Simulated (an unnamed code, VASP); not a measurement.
**One calculation of NiO, two programs**

```xyz
2
Lattice="0.0000 2.1120 2.1120 2.1120 0.0000 2.1120 2.1120 2.1120 0.0000" Properties=species:S:1:pos:R:3 pbc="T T T"
Ni    0.0000    0.0000    0.0000
O     2.1120    2.1120    2.1120
```

Alike in both runs: functional r2SCAN; k mesh 10 × 10 × 10; occupations gaussian, width 0.02 eV; collinear spin; Hubbard terms Ni d U = 6.2 eV.

The unnamed code relaxed the structure, and its values are those at the end. VASP's run is a single point on that final structure, the one shown.

|  | VASP | unnamed code |
| --- | --- | --- |
| version | VASP 6.6.1 | unnamed code |
| potentials or method | VASP PAW PBE potentials, release 64 (Ni_sv_GW, O_h) | scalar-relativistic, plane waves, PAW |
| plane-wave cutoff (eV) | 1480 | 500 |
| valence electrons in the cell | 24 | 24 |

```csv
,VASP,unnamed code,unnamed code less VASP
gap on the k mesh at the Fermi level (eV),2.84,2.73,-0.113
least direct gap on the mesh (eV),4.02,3.89,-0.125
pressure (GPa),-1.9,0.0,+1.90
net moment per atom (μB),1.00,1.00,0.000
size of the moment on the site where the two differ most (μB),1.83,1.78,-0.052
```

VASP's potentials were made for PBE, not for r2SCAN. Site moments also hang on the region over which each program counts them. The programs project onto different local orbitals, so the same U acts differently, and such runs can settle in different states.

How long it took:

|  | unnamed code | VASP |
| --- | --- | --- |
| wall time | 43 s | not given |
| run on | 2 threads | 1 core |
| processor | Intel Xeon at 2.5 GHz (Skylake/Cascade Lake) | Intel Xeon 6975P-C (Granite Rapids) |
| launch command | `dft run input.yaml --threads 2 --pin off --max-ram 5120MiB --backend cpu --events-out ev --progress --plain --runs-dir out` | `mpirun -np 1 vasp_std > vasp.out` |

Each time is that of a single run on a shared host, so it is rough. The unnamed code's time covers its whole relaxation, of 5 steps. The unnamed code was a development build. These times show the scale of the cost.
